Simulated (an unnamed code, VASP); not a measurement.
Two plane-wave programs on BaTiO3

Contents of INCAR:

```
PREC = Accurate ; ENCUT = 1340
EDIFF = 1E-6 ; ISMEAR = 0
SIGMA = 0.01 ; LREAL = F
LASPH = T ; NELM = 120
ALGO = Normal ; ISIF = 2
LWAVE = F ; LCHARG = F
GGA = PE ; NBANDS = 28
GGA_COMPAT = F
```

The input KPOINTS:

```
Automatic mesh
0
Gamma
  6 6 6
```

Contents of POSCAR:

```
BaTiO3
1.0
    3.9032364062      0.0000000000      0.0000000000
    0.0000000000      3.9032364062      0.0000000000
    0.0000000000      0.0000000000      3.9032364062
Ba Ti O
1 1 3
Direct
    0.5000000000      0.5000000000      0.5000000000
    0.0000000000      0.0000000000      0.0000000000
    0.5000000000      0.0000000000      0.0000000000
    0.0000000000      0.5000000000      0.0000000000
    0.0000000000      0.0000000000      0.5000000000
```

Input for the unnamed code:

```yaml
crystal:
  lattice:
    - [3.9032364062304397, 0.0, 0.0]
    - [0.0, 3.9032364062304397, 0.0]
    - [0.0, 0.0, 3.9032364062304397]
  atoms:
    - { symbol: Ba, position: [0.5, 0.5, 0.5] }
    - { symbol: Ti, position: [0.0, 0.0, 0.0] }
    - { symbol: O, position: [0.5, 0.0, 0.0] }
    - { symbol: O, position: [0.0, 0.5, 0.0] }
    - { symbol: O, position: [0.0, 0.0, 0.5] }
basis:
  ecutwfc: 517.016338673772
kpoints:
  mp_grid:
    grid: [6, 6, 6]
hamiltonian:
  xc: pbe
scf:
  occupations:
    method: fixed
output:
  stress: true
```

Alike in both runs: task single point; functional PBE; k mesh 6 × 6 × 6; no spin polarisation.

```csv
,VASP,unnamed code
version,VASP 6.6.1,unnamed code
potentials or method,"VASP PAW PBE potentials, release 64 (Ba_sv, Ti_sv, O_h), cutoff 1340 eV","plane waves, PAW"
occupations,"gaussian, width 0.01 eV",fixed
valence electrons in the cell,40,40
```

VASP gave:

| Item | Value |
| --- | --- |
| pressure (GPa) | 19.6 |

**Question.** What did the unnamed code give for the same quantities?

**Answer.** Pressure (GPa): 17.5.

Spin-orbit coupling is off throughout.

Cost of the runs:

|  | unnamed code | VASP |
| --- | --- | --- |
| wall time | 2 s | not given |
| run on | 1 thread | 1 core |
| processor | Intel Xeon at 2.3 GHz | Intel Xeon 6975P-C (Granite Rapids) |
| launch command | not recorded | `mpirun -np 1 vasp_std > vasp.out` |

Each run was timed once on a host shared with other jobs, which can slow it. A run may also have computed things that aren't shown. The unnamed code was a development build.
